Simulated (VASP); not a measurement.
# Al3Ni4F in VASP: single point with PBEsol

Aim: the single point of Al3Ni4F with PBEsol.

All numbers are computed with VASP 6.6.1; they aren't measurements. Logs are shortened: lines on timing, memory, paths and dates and some standing lists are left out, and cuts for length are marked.

### Step 1. The cell of the first run

The cell holds a slab with vacuum, 8 atoms: a = 2.862 Å, b = 2.862 Å, c = 27.586 Å, α = 90.00°, β = 90.00°, γ = 90.00°.

### Step 2. Single point, PBEsol

INCAR

```
PREC     = Accurate       # precision mode
ENCUT    = 520            # plane-wave cutoff, eV
EDIFF    = 1E-6           # SCF threshold, eV
ISMEAR   = 0              # smearing method
SIGMA    = 0.1            # smearing width, eV
LREAL    = F              # projectors in reciprocal space
LASPH    = T              # aspherical terms in the spheres
NELM     = 100            # most SCF steps
ALGO     = Normal         # electronic algorithm
ISIF     = 2              # what is computed and relaxed
LWAVE    = F              # write WAVECAR
LCHARG   = T              # write CHGCAR
LDIPOL   = T            
IDIPOL   = 3            
DIPOL    = 0.5 0.5 0.488
GGA      = PS             # functional
LELF     = T              # ELF
LVHAR    = T            
LVACPOTAV= T            
NBANDS   = 38             # bands
```

KPOINTS

```
regular mesh
0
Gamma
  10 10 1
```

POSCAR

```
Al3Ni4F
1.0
    2.8621655520      0.0000000000      0.0000000000
    0.0000000000      2.8621655520      0.0000000000
    0.0000000000      0.0000000000     27.5864966560
Ni Al F
4 3 1
Direct
    0.5000000000      0.5000000000      0.3081217636
    0.5000000000      0.5000000000      0.4118741750
    0.5000000000      0.5000000000      0.5151566241
    0.5000000000      0.5000000000      0.6155564649
    0.0000000000      0.0000000000      0.3599979693
    0.0000000000      0.0000000000      0.4633164702
    0.0000000000      0.0000000000      0.5667937095
    0.0000000000      0.5000000000      0.6615688239
```

Potentials or basis: VASP PAW PBE potentials, release 64 (Ni, Al, F).

On the command line:

```sh
cat potpaw_PBE.64/Ni/POTCAR potpaw_PBE.64/Al/POTCAR potpaw_PBE.64/F/POTCAR > POTCAR
mpirun -np 1 vasp_std > vasp.out
```

OUTCAR:

```text
PREC = Accurate
   ENCUT = 520
   EDIFF = 1E-6
   ISMEAR = 0
   LREAL = F
   LASPH = T
   NELM = 100
   ISIF = 2
   GGA = PS

 ion  position               nearest neighbor table
   1  0.500  0.500  0.308-   5 2.48   5 2.48   5 2.48   5 2.48   2 2.86
   2  0.500  0.500  0.412-   6 2.47   6 2.47   6 2.47   6 2.47   5 2.48   5 2.48   5 2.48   5 2.48
                             3 2.85   1 2.86
   3  0.500  0.500  0.515-   7 2.47   7 2.47   7 2.47   7 2.47   6 2.48   6 2.48   6 2.48   6 2.48
                             4 2.77   2 2.85
   4  0.500  0.500  0.616-   8 1.91   8 1.91   7 2.43   7 2.43   7 2.43   7 2.43   3 2.77
   5  0.000  0.000  0.360-   1 2.48   1 2.48   1 2.48   1 2.48   2 2.48   2 2.48   2 2.48   2 2.48
                             6 2.85
   6  0.000  0.000  0.463-   2 2.47   2 2.47   2 2.47   2 2.47   3 2.48   3 2.48   3 2.48   3 2.48
                             5 2.85   7 2.85
   7  0.000  0.000  0.567-   4 2.43   4 2.43   4 2.43   4 2.43   3 2.47   3 2.47   3 2.47   3 2.47
                             6 2.85
   8  0.000  0.500  0.662-   4 1.91   4 1.91

  LATTYP: Found a simple tetragonal cell.
 ALAT       =     2.8621655520
 C/A-ratio  =     9.6383301926

  Lattice vectors:

 A1 = (   2.8621655520,   0.0000000000,   0.0000000000)
 A2 = (   0.0000000000,   2.8621655520,   0.0000000000)
 A3 = (   0.0000000000,   0.0000000000,  27.5864966560)

Analysis of symmetry for initial positions (statically):
=====================================================================
 Subroutine PRICEL returns:
 Original cell was already a primitive cell.

 Routine SETGRP: Setting up the symmetry group for a
 simple tetragonal supercell.

 Subroutine GETGRP returns: Found  4 space group operations
 (whereof  4 operations were pure point group operations)
 out of a pool of 16 trial point group operations.

The static configuration has the point symmetry C_2v.

Analysis of symmetry for dynamics (positions and initial velocities):
=====================================================================
 Subroutine PRICEL returns:
 Original cell was already a primitive cell.

 Routine SETGRP: Setting up the symmetry group for a
 simple tetragonal supercell.

 Subroutine GETGRP returns: Found  4 space group operations
 (whereof  4 operations were pure point group operations)
 out of a pool of 16 trial point group operations.

The dynamic configuration has the point symmetry C_2v.

 Subroutine INISYM returns: Found  4 space group operations
[... 113 lines left out ...]
   IBRION =     -1    ionic relax: 0-MD 1-quasi-New 2-CG
   NFREE  =      0    steps in history (QN), initial steepest desc. (CG)
   ISIF   =      2    stress and relaxation
   ISYM   =      2    0-nonsym 1-usesym 2-fastsym
   POTIM  = 0.5000    time-step for ionic-motion
   TEBEG  =    0.0;   TEEND  =   0.0 temperature during run
   PSTRESS=    0.0 pullay stress
   NELECT =      56.0000    total number of electrons
   NUPDOWN=      -1.0000    fix difference up-down
   EMIN   =  10.00;   EMAX   =-10.00  energy-range for DOS
   EFERMI =   0.00;   METHOD = LEGACY
   ISMEAR =     0;   SIGMA  =   0.10  broadening in eV -4-tet -1-fermi 0-gaus
   EFERMI_NEDOS =   21; number of points for ismear=-14 and -15
   IALGO  =     38    algorithm
   IMIX   =      4    mixing-type and parameters
     AMIX     =   0.40;   BMIX     =  1.00
     AMIX_MAG =   1.60;   BMIX_MAG =  1.00
  volume/ion in A,a.u.               =      28.25       190.63
  Fermi-wavevector in a.u.,A,eV,Ry     =   1.028274  1.943156 14.386083  1.057347
  Thomas-Fermi vector in A             =   2.162262
   LORBIT       =      0    0 simple, 1 ext, 2 COOP (PROOUT), +10 PAW based schemes
   GGA     = PS    functional components
   LHFCALC =     F    Hartree Fock is set to
   AEXX    =    0.0000 exact exchange contribution
   IVDW    =     0    specifies the selected vdW correction
   LEPSILON=     F    determine dielectric tensor
   LRPA    =     F    only Hartree local field effects (RPA)
 non-spin polarized calculation
 Gauss-broadening in eV      SIGMA  =   0.10
  energy-cutoff  :      520.00
  volume of cell :      225.99
 maximum number of plane-waves:      6141
 NGX is ok and might be reduce to    24
   NGX = 11   NGY = 11   NGZ =103

 dipolmoment           0.000000      0.000000     -0.055687 electrons x Angstroem

 number of electron      56.0000025 magnetization

 dipolmoment           0.000000      0.000000      0.142743 electrons x Angstroem

 Free energy of the ion-electron system (eV)
  ---------------------------------------------------
  ext. energy  EPLUGINS =         0.00000000
  ---------------------------------------------------
  free energy    TOTEN  =       -43.10206821 eV

  energy without entropy =      -43.07256796  energy(sigma->0) =      -43.08731808

 E-fermi :  -0.1621     XC(G=0):  -5.4960

 val. band max:       -0.1643427339   @ k =   0.5000   0.2000   0.0000
 cond. band min:      -0.1615520793   @ k =  -0.1000   0.5000   0.0000
 fundamental gap:      0.0027906546
 Fermi energy:        -0.1621362559

 k-point     1 :       0.0000    0.0000    0.0000
  band No.  band energies     occupation
      1     -22.8389      2.00000
      2     -11.0685      2.00000
      3      -9.9503      2.00000
      4      -8.3006      2.00000
      5      -6.3948      2.00000
      6      -5.0562      2.00000
[... 973 lines left out ...]
     37       5.9857      0.00000
     38       7.1210      0.00000

 [... further k-points ...]
[... 5 lines left out ...]
  --------------------------------------------------------------------------------------
  -------------------------------------------------------------------------------------
  Total       -2.0820000     -1.9035210     -0.6497587      0.0000000      0.0000000      0.0000000
  in kB      -14.7606424    -13.4952893     -4.6065589      0.0000000      0.0000000      0.0000000
  external PRESSURE =     -10.9541635 kB  Pullay stress =       0.0000000 kB

 VOLUME and BASIS-vectors are now :
 -----------------------------------------------------------------------------
  energy-cutoff  :      520.00
  volume of cell :      225.99
      direct lattice vectors                 reciprocal lattice vectors
     2.862165552  0.000000000  0.000000000     0.349385800  0.000000000  0.000000000
     0.000000000  2.862165552  0.000000000     0.000000000  0.349385800  0.000000000
     0.000000000  0.000000000 27.586496656     0.000000000  0.000000000  0.036249619

 POSITION                                       TOTAL-FORCE (eV/Angst)
 -----------------------------------------------------------------------------------
      1.43108      1.43108      8.50000         0.000000      0.000000      0.730340
      1.43108      1.43108     11.36217         0.000000      0.000000      0.263217
      1.43108      1.43108     14.21137         0.000000      0.000000      0.006245
      1.43108      1.43108     16.98105         0.000000      0.000000     -0.008238
      0.00000      0.00000      9.93108         0.000000      0.000000     -0.993657
      0.00000      0.00000     12.78128         0.000000      0.000000     -0.004787
      0.00000      0.00000     15.63585         0.000000      0.000000     -0.014623
      0.00000      1.43108     18.25037         0.000000      0.000000      0.021502
 -----------------------------------------------------------------------------------
    total drift:                                0.000000     -0.000000      0.000359

  FREE ENERGIE OF THE ION-ELECTRON SYSTEM (eV)
  ---------------------------------------------------
  free  energy   TOTEN  =       -43.1020682055 eV

  energy  without entropy=      -43.0725679631  energy(sigma->0) =      -43.08731808

 vacuum level on the upper side and lower side of the slab         7.660         4.507
```

Run time: 15 min. Hardware: 1 thread of Intel Xeon 6975P-C, shared host; peak memory 0.52 GiB.

Results:

```
Free energy            : -43.1021 eV
Largest force          : 0.994 eV/Å
Band gap on the k mesh : zero (band 28 reaches 0.26 eV, above the bottom of band 29 at -0.67 eV)
```

Forces in eV/Å, atoms in the order of the input:
```
Ni   0.000  0.000  0.730
Ni   0.000  0.000  0.263
Ni   0.000  0.000  0.006
Ni   0.000  0.000 -0.008
Al   0.000  0.000 -0.994
Al   0.000  0.000 -0.005
Al   0.000  0.000 -0.015
F    0.000  0.000  0.022
```

Caveat: the PAW data sets were made with another functional, which shifts forces and pressure a little; the run has no spin polarisation. With open d or f shells a metallic result of PBEsol can be an artefact of self-interaction; +U or a hybrid may open a gap.
